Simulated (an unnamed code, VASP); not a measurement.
**Two plane-wave programs on BP**

INCAR

```
SYSTEM = BP
PREC = Accurate ; ENCUT = 520
EDIFF = 1E-6 ; ISMEAR = 0
SIGMA = 0.05 ; LREAL = .FALSE.
LASPH = .TRUE. ; NELM = 100
ALGO = Normal ; ISIF = 2
LWAVE = .FALSE. ; LCHARG = .FALSE.
NBANDS = 11
```

Contents of KPOINTS:

```
regular mesh
0
G
  10 10 10
  0 0 0
```

The input POSCAR:

```
BP
1.0
    0.0141812500      2.2690000000      2.2690000000
    2.2831812500      0.0000000000      2.2831812500
    2.2690000000      2.2690000000      0.0141812500
B P
1 1
Direct
    0.0000000000      0.0000000000      0.0000000000
    0.7500000000      0.7500000000      0.7500000000
```

Input for the unnamed code:

```yaml
crystal:
  lattice:
    - [0.01418125, 2.269, 2.269]
    - [2.28318125, 0.0, 2.28318125]
    - [2.269, 2.269, 0.01418125]
  atoms:
    - { symbol: B, position: [0.0, 0.0, 0.0] }
    - { symbol: P, position: [0.75, 0.75, 0.75] }
basis:
  ecutwfc: 420
kpoints:
  mp_grid: { grid: [10, 10, 10] }
hamiltonian:
  xc: lda
scf:
  occupations: { method: gaussian, width: 0.05 }
output:
  forces: true
  stress: true
  eigenvalues: true
```

Change from the starting cell: strain +0.0125 x Voigt [0, 0, 0, 0, 1, 0], atoms carried along.

Alike in both runs: task single point; functional LDA; k mesh 10 × 10 × 10; occupations gaussian, width 0.05 eV; no spin polarisation.

|  | VASP | unnamed code |
| --- | --- | --- |
| version | VASP 6.6.1 | unnamed code |
| potentials or method | VASP PAW LDA potentials, release 64 (B, P), cutoff 520 eV | scalar-relativistic, plane waves, PAW |
| valence electrons in the cell | 8 | 8 |

```csv
,VASP,unnamed code,unnamed code less VASP
gap on the k mesh at the Fermi level (eV),1.16,1.16,0.000
least direct gap on the mesh (eV),3.23,3.23,-0.002
pressure (GPa),-5.3,-5.2,+0.10
"traceless stress, the component that is largest in VASP (GPa)",-2.50,-2.50,0.000
rms of the force components (eV/Å),0.048,0.049,+0.0006
```

LDA's correlation is that of Perdew and Zunger in VASP and of Perdew and Wang (1992) in the unnamed code. Atom by atom the forces differ by 0.001 eV/Å (rms over components).

Run times:

|  | unnamed code | VASP |
| --- | --- | --- |
| wall time | 2.4 s | not given |
| run on | 1 thread | 1 core |
| processor | Intel Xeon 6975P-C (Granite Rapids) | Intel Xeon 6975P-C (Granite Rapids) |
| launch command | `dft run input.yaml --threads 1 --pin off --max-ram 2560MiB --backend cpu --events-out ev --progress --plain --runs-dir out` | `mpirun -np 1 vasp_std > vasp.out` |

Each run was timed once on a shared host, so it is rough. A time includes anything else that the run computed. The unnamed code was a development build. These times show the scale of the cost.
